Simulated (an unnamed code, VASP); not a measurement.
# RbBr in VASP and in the unnamed code

```
CELL_PARAMETERS angstrom
0.00000 3.46083 3.46083
3.41272 0.00000 3.46083
3.41272 3.46083 0.00000
ATOMIC_POSITIONS crystal
Rb 0.00000 0.00000 0.00000
Br 0.50000 0.50000 0.50000
```

Change from the starting cell: uniaxial_x strain -1.4%.

Alike in both runs: task single point; functional HSE06; k mesh 4 × 4 × 4; no spin polarisation.

|  | VASP | unnamed code |
| --- | --- | --- |
| version | VASP 6.6.1 | unnamed code |
| potentials or method | VASP PAW PBE potentials, release 64 (Rb_sv, Br) | plane waves, PAW |
| plane-wave cutoff (eV) | 520 | 420 |
| occupations | gaussian, width 0.01 eV | fixed |
| valence electrons in the cell | 16 | 16 |

|  | VASP | unnamed code | unnamed code less VASP |
| --- | --- | --- | --- |
| gap on the k mesh at the Fermi level (eV) | 5.47 | 5.47 | +0.001 |
| pressure (GPa) | 0.5 | 0.5 | 0.00 |
| traceless stress, the component that is largest in VASP (GPa) | 0.29 | 0.29 | -0.002 |

The unnamed code's warnings: stress exchange threshold loose, stress scf threshold loose.

Cost of the runs:

|  | VASP | unnamed code |
| --- | --- | --- |
| wall time | not given | 88 s |
| run on | 1 core | 4 threads |
| processor | AMD EPYC 7R43 (Zen 3) | not recorded |
| launch command | `mpirun -np 1 vasp_std > vasp.out` | `dft run input.yaml --threads 4 --pin off --max-ram 3686MiB --backend cpu --events-out ev --progress --plain --runs-dir out` |

Each run was timed once on a host shared with other jobs, which can slow it. A time includes anything else that the run computed. The unnamed code was a development build.
